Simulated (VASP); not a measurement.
Runs of VASP 6.6.1 on KSbF3. The structure is that of space group Pm-3m (No. 221), or close to it. The cells are those of the table. 

| task | cell | k mesh | cutoff (eV) | smearing | gap on the mesh (eV) | pressure (GPa) | relaxed volume (Å³/atom) |
| --- | --- | --- | --- | --- | --- | --- | --- |
| relaxation of cell and atoms | relaxed from a = 4.043 Å, 5 atoms | 6 × 6 × 6 | 600 | gaussian 0.1 eV | none | 0.0 | 20.38 |
| relaxation of cell and atoms | relaxed from a = 4.726 Å, 5 atoms | 8 × 8 × 8 | 600 | gaussian 0.1 eV | none | 0.0 | (a) |
| single point | a = 4.726 Å, 5 atoms | 6 × 6 × 6 | 520 | gaussian 0.1 eV | none | -0.4 | - |
| single point | a = 4.733 Å, 5 atoms | 8 × 8 × 8 | 520 | gaussian 0.1 eV | none | -0.6 | - |
| electric field gradients | a = 4.737 Å, 5 atoms | 8 × 8 × 8 | 520 | fermi-dirac 0.15 eV | none | (b) | - |

Alike in all rows: level PBE; potentials or basis VASP PAW PBE potentials, release 64 (K_sv, Sb, F); no spin polarisation.

Estimate the missing entries.

(a) 20.91; (b) -0.5.

Caveats: spin-orbit coupling is left out, which moves the levels of the heavy elements; an odd number of electrons without spin polarisation forces a metal; a magnetic or distorted state may lie lower; the volume moved by over 15 % at a fixed basis, so the end points are rough (at least some runs).

A k mesh can miss the band edges, and the runs leave out spin-orbit coupling on Sb.

A gap of «none» marks levels without a gap at the run's occupations.

Time and hardware: 5 timed runs behind this (inputs of 5 atoms) needed 55 s to 3.2 min of wall time each (median 1.8 min), on one MPI rank of AMD EPYC 7R43 (Zen 3). For example: PBE single point (2 runs), 55 to 83 s each; PBE cell relaxation (2 runs), 1.9 to 3.2 min each. Launch command: `mpirun -np 1 vasp_std > vasp.out`. The times give a sense of scale, and aren't a controlled comparison. The hosts were shared with other jobs.
